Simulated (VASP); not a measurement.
# CaTa3 (Pm-3m) in VASP: notebook, part 2 of 2

VASP 6.6.1. The steps go on from the part before.

## 4. Relaxation of cell and atoms, PBE

Contents of INCAR:

```
SYSTEM = CaTa3
PREC = Accurate ; ENCUT = 600
EDIFF = 1E-6 ; ISMEAR = 0
SIGMA = 0.1 ; LREAL = .False.
LASPH = .True. ; NELM = 100
ALGO = Normal ; ISIF = 3
LWAVE = .False. ; LCHARG = .False.
GGA = PE ; IBRION = 2
NSW = 90 ; EDIFFG = -0.04
```

Contents of KPOINTS:

```
regular mesh
0
Gamma
  4 4 4
  0 0 0
```

Contents of POSCAR:

```
CaTa3
1.0
    4.2446593277      0.0000000000      0.0000000000
    0.0000000000      4.2446593277      0.0000000000
    0.0000000000      0.0000000000      4.2446593277
Ca Ta
1 3
Direct
    0.0000000000      0.0000000000      0.0000000000
    0.0000000000      0.5000000000      0.5000000000
    0.5000000000      0.0000000000      0.5000000000
    0.5000000000      0.5000000000      0.0000000000
```

Potentials or basis: VASP PAW PBE potentials, release 64 (Ca_sv, Ta_pv).

The run is started by

```bash
> cat potpaw_PBE.64/Ca_sv/POTCAR potpaw_PBE.64/Ta_pv/POTCAR > POTCAR
> mpirun -np 1 vasp_std > vasp.out
```

OUTCAR:

```text
SYSTEM = CaTa3
   PREC = Accurate
   ENCUT = 600
   EDIFF = 1E-6
   ISMEAR = 0
   LREAL = .False.
   LASPH = .True.
   NELM = 100
   ISIF = 3
   GGA = PE
   IBRION = 2
   NSW = 90
   EDIFFG = -0.04

 ion  position               nearest neighbor table
   1  0.000  0.000  0.000-   2 3.00   3 3.00   4 3.00   2 3.00   3 3.00   2 3.00   4 3.00   2 3.00
                             3 3.00   4 3.00   3 3.00   4 3.00
   2  0.000  0.500  0.500-   1 3.00   3 3.00   4 3.00   1 3.00   4 3.00   1 3.00   3 3.00   1 3.00
                             3 3.00   4 3.00   4 3.00   3 3.00
   3  0.500  0.000  0.500-   1 3.00   2 3.00   4 3.00   1 3.00   4 3.00   2 3.00   4 3.00   4 3.00
                             1 3.00   2 3.00   1 3.00   2 3.00
   4  0.500  0.500  0.000-   1 3.00   2 3.00   3 3.00   2 3.00   3 3.00   1 3.00   3 3.00   3 3.00
                             1 3.00   2 3.00   2 3.00   1 3.00

  LATTYP: Found a simple cubic cell.
 ALAT       =     4.2446593277

  Lattice vectors:

 A1 = (   4.2446593277,   0.0000000000,   0.0000000000)
 A2 = (   0.0000000000,   4.2446593277,   0.0000000000)
 A3 = (   0.0000000000,   0.0000000000,   4.2446593277)

Analysis of symmetry for initial positions (statically):
=====================================================================
 Subroutine PRICEL returns:
 Original cell was already a primitive cell.

 Routine SETGRP: Setting up the symmetry group for a
 simple cubic supercell.

 Subroutine GETGRP returns: Found 48 space group operations
 (whereof 48 operations were pure point group operations)
 out of a pool of 48 trial point group operations.

The static configuration has the point symmetry O_h .

Analysis of symmetry for dynamics (positions and initial velocities):
=====================================================================
 Subroutine PRICEL returns:
 Original cell was already a primitive cell.

 Routine SETGRP: Setting up the symmetry group for a
 simple cubic supercell.

 Subroutine GETGRP returns: Found 48 space group operations
 (whereof 48 operations were pure point group operations)
 out of a pool of 48 trial point group operations.

The dynamic configuration has the point symmetry O_h .

 Subroutine INISYM returns: Found 48 space group operations
 (whereof 48 operations are pure point group operations),
 and found     1 'primitive' translations

----------------------------------------------------------------------------------------

                                     Primitive cell

  volume of cell :      76.4766

  direct lattice vectors                    reciprocal lattice vectors
     4.244659328  0.000000000  0.000000000     0.235590167  0.000000000  0.000000000
     0.000000000  4.244659328  0.000000000     0.000000000  0.235590167  0.000000000
     0.000000000  0.000000000  4.244659328     0.000000000  0.000000000  0.235590167

  length of vectors
     4.244659328  4.244659328  4.244659328     0.235590167  0.235590167  0.235590167

  position of ions in fractional coordinates (direct lattice)
     0.000000000  0.000000000  0.000000000
     0.000000000  0.500000000  0.500000000
     0.500000000  0.000000000  0.500000000
     0.500000000  0.500000000  0.000000000

  ion indices of the primitive-cell ions
   primitive index   ion index
                 1           1
                 2           2
                 3           3
                 4           4

----------------------------------------------------------------------------------------

 KPOINTS: regular mesh

Automatic generation of k-mesh.
 Grid dimensions read from file:
 generate k-points for:    4    4    4

 Generating k-lattice:

  Cartesian coordinates                     Fractional coordinates (reciprocal lattice)
     0.058897542  0.000000000  0.000000000     0.250000000  0.000000000  0.000000000
     0.000000000  0.058897542  0.000000000     0.000000000  0.250000000  0.000000000
     0.000000000  0.000000000  0.058897542     0.000000000  0.000000000  0.250000000

  Length of vectors
     0.058897542  0.058897542  0.058897542

  Shift w.r.t. Gamma in fractional coordinates (k-lattice)
     0.000000000  0.000000000  0.000000000

 Subroutine IBZKPT returns following result:
 ===========================================

 Found     10 irreducible k-points:

 Following reciprocal coordinates:
            Coordinates               Weight
  0.000000  0.000000  0.000000      1.000000
  0.250000  0.000000  0.000000      6.000000
  0.500000  0.000000  0.000000      3.000000
  0.250000  0.250000  0.000000     12.000000
  0.500000  0.250000  0.000000     12.000000
  0.500000  0.500000  0.000000      3.000000
  0.250000  0.250000  0.250000      8.000000
  0.500000  0.250000  0.250000     12.000000
  0.500000  0.500000  0.250000      6.000000
  0.500000  0.500000  0.500000      1.000000
   k-points           NKPTS =     10   k-points in BZ     NKDIM =     10   number of bands    NBANDS=     25
   number of dos      NEDOS =    301   number of ions     NIONS =      4
   total plane-waves  NPLWV =  46656
   dimension x,y,z NGX =    36 NGY =   36 NGZ =   36
   dimension x,y,z NGXF=    72 NGYF=   72 NGZF=   72
   ions per type =               1   3
   NGX,Y,Z   is equivalent  to a cutoff of  14.10, 14.10, 14.10 a.u.
   NGXF,Y,Z  is equivalent  to a cutoff of  28.20, 28.20, 28.20 a.u.
 SYSTEM =  CaTa3
   PREC   = accura    normal or accurate (medium, high low for compatibility)
   ISTART =      0    job   : 0-new  1-cont  2-samecut
   ICHARG =      2    charge: 1-file 2-atom 10-const
   ISPIN  =      1    spin polarized calculation?
   LNONCOLLINEAR =      F non collinear calculations
   LSORBIT =      F    spin-orbit coupling
   LASPH  =      T    aspherical Exc in radial PAW
   ENCUT  =  600.0 eV  44.10 Ry    6.64 a.u.   8.48  8.48  8.48*2*pi/ulx,y,z
   NELM   =    100;   NELMIN=  2; NELMDL= -5     # of ELM steps
   EDIFF  = 0.1E-05   stopping-criterion for ELM
   LREAL  =      F    real-space projection
   EDIFFG = -.4E-01   stopping-criterion for IOM
   NSW    =     90    number of steps for IOM
   IBRION =      2    ionic relax: 0-MD 1-quasi-New 2-CG
   NFREE  =      1    steps in history (QN), initial steepest desc. (CG)
   ISIF   =      3    stress and relaxation
   ISYM   =      2    0-nonsym 1-usesym 2-fastsym
   POTIM  = 0.5000    time-step for ionic-motion
   TEBEG  =    0.0;   TEEND  =   0.0 temperature during run
   PSTRESS=    0.0 pullay stress
   NELECT =      43.0000    total number of electrons
   NUPDOWN=      -1.0000    fix difference up-down
   EMIN   =  10.00;   EMAX   =-10.00  energy-range for DOS
   EFERMI =   0.00;   METHOD = LEGACY
   ISMEAR =     0;   SIGMA  =   0.10  broadening in eV -4-tet -1-fermi 0-gaus
   EFERMI_NEDOS =   21; number of points for ismear=-14 and -15
   IALGO  =     38    algorithm
   IMIX   =      4    mixing-type and parameters
     AMIX     =   0.40;   BMIX     =  1.00
     AMIX_MAG =   1.60;   BMIX_MAG =  1.00
  volume/ion in A,a.u.               =      19.12       129.02
  Fermi-wavevector in a.u.,A,eV,Ry     =   1.351206  2.553409 24.840931  1.825757
  Thomas-Fermi vector in A             =   2.478647
   LORBIT       =      0    0 simple, 1 ext, 2 COOP (PROOUT), +10 PAW based schemes
   GGA     = PE    functional components
   LHFCALC =     F    Hartree Fock is set to
   AEXX    =    0.0000 exact exchange contribution
   IVDW    =     0    specifies the selected vdW correction
   LEPSILON=     F    determine dielectric tensor
   LRPA    =     F    only Hartree local field effects (RPA)
 conjugate gradient relaxation of ions
 non-spin polarized calculation
 Gauss-broadening in eV      SIGMA  =   0.10
  energy-cutoff  :      600.00
  volume of cell :       76.48
 maximum number of plane-waves:      2562
 NGX is ok and might be reduce to    36

--------------------------------------- Ionic step        1  -------------------------------------------

 number of electron      42.9999998 magnetization

 Free energy of the ion-electron system (eV)
  ---------------------------------------------------
  ext. energy  EPLUGINS =         0.00000000
  ---------------------------------------------------
  free energy    TOTEN  =       -33.93248437 eV

  energy without entropy =      -33.88534488  energy(sigma->0) =      -33.90891462

------------------------ aborting loop because EDIFF is reached ----------------------------------------

  FORCE on cell =-STRESS in cart. coord.  units (eV):
  Direction    XX          YY          ZZ          XY          YZ          ZX
  --------------------------------------------------------------------------------------
  -------------------------------------------------------------------------------------
  Total        4.7965401      4.7965401      4.7965401     -0.0000000     -0.0000000      0.0000000
  in kB      100.4870613    100.4870613    100.4870613     -0.0000000     -0.0000000      0.0000000
  external PRESSURE =     100.4870613 kB  Pullay stress =       0.0000000 kB
[... 61 lines left out ...]
  energy  without entropy=      -33.7919002849  energy(sigma->0) =      -33.81784704

--------------------------------------- Ionic step        3  -------------------------------------------

 number of electron      43.0000003 magnetization

 Free energy of the ion-electron system (eV)
  ---------------------------------------------------
  ext. energy  EPLUGINS =         0.00000000
  ---------------------------------------------------
  free energy    TOTEN  =       -34.10631152 eV

  energy without entropy =      -34.06200332  energy(sigma->0) =      -34.08415742

 E-fermi :   4.7927     XC(G=0): -11.5432

 val. band max:        4.7648102130   @ k =   0.2500   0.2500   0.0000
 cond. band min:       4.8312115134   @ k =   0.5000   0.2500   0.2500
 fundamental gap:      0.0664013003
 Fermi energy:         4.7926684672

 k-point     1 :       0.0000    0.0000    0.0000
  band No.  band energies     occupation
      1     -34.4287      2.00000
      2     -29.7187      2.00000
      3     -29.7187      2.00000
      4     -29.7187      2.00000
      5     -29.4478      2.00000
      6     -29.4478      2.00000
[... 300 lines left out ...]
  FREE ENERGIE OF THE ION-ELECTRON SYSTEM (eV)
  ---------------------------------------------------
  free  energy   TOTEN  =       -34.1063115221 eV

  energy  without entropy=      -34.0620033151  energy(sigma->0) =      -34.08415742

 reached required accuracy - stopping structural energy minimisation
```

Wall time 28 s (1 thread of Intel Xeon 6975P-C (Granite Rapids), shared host); peak memory 0.22 GiB.

Results:

| Quantity | Value |
| --- | --- |
| Free energy | -34.1063 eV |
| Relaxed volume | 20.61 Å³/atom |
| Relaxed cell | a = 4.352 Å, b = 4.352 Å, c = 4.352 Å, α = 90.00°, β = 90.00°, γ = 90.00° |
| Space group after relaxing (to 0.1 Å) | Pm-3m (No. 221) |
| Energy gained by relaxing | 43.5 meV/atom |
| Ionic steps | 3 |
| Pressure after relaxing | -0.2 GPa |
| Band gap on the k mesh | zero (an odd number of electrons rules out a gap without spin polarisation) |

The path:
| step | energy change (eV) | largest force (eV/Å) | pressure (GPa) | volume (Å³) |
| --- | --- | --- | --- | --- |
| 1 | 0.0000 | 0.0000 | 10.05 | 76.48 |
| 2 | 0.0887 | 0.0000 | -9.46 | 90.53 |
| 3 | -0.1738 | 0.0000 | -0.18 | 82.44 |

Final structure:
```cif
data_structure
_symmetry_space_group_name_H-M 'P 1'
_symmetry_Int_Tables_number 1
_cell_length_a 4.3523
_cell_length_b 4.3523
_cell_length_c 4.3523
_cell_angle_alpha 90.000
_cell_angle_beta 90.000
_cell_angle_gamma 90.000
_cell_volume 82.44
loop_
_atom_site_label
_atom_site_type_symbol
_atom_site_fract_x
_atom_site_fract_y
_atom_site_fract_z
_atom_site_occupancy
Ca1 Ca 0.00000 0.00000 0.00000 1
Ta1 Ta 0.00000 0.50000 0.50000 1
Ta2 Ta 0.50000 0.00000 0.50000 1
Ta3 Ta 0.50000 0.50000 0.00000 1
```

Caveat: the k points lie up to 0.36 Å⁻¹ apart in the final cell, too coarse for converged energies and pressures of a metal; spin-orbit coupling is left out, which moves the levels of the heavy elements.

## 5. Overview

| task | cell | cutoff (eV) | gap on the mesh (eV) | pressure (GPa) |
| --- | --- | --- | --- | --- |
| single point | a = 4.245 Å, 4 atoms | 520 | none | 10.0 |
| single point | a = 4.348 Å, 4 atoms | 520 | none | 0.2 |
| relaxation of cell and atoms | relaxed from a = 4.245 Å, 4 atoms | 600 | none | -0.2 |

Alike in all rows: level PBE; potentials or basis VASP PAW PBE potentials, release 64 (Ca_sv, Ta_pv); no spin polarisation; k mesh 4 × 4 × 4; smearing gaussian 0.1 eV.

Caveats: all runs use coarse meshes; spin-orbit coupling is left out, which moves the levels of the heavy elements.

Total energies depend on the potentials used, so only differences within one code and one set of settings carry meaning.

The gap in the log of VASP goes by the Fermi energy; the results here count the filled bands.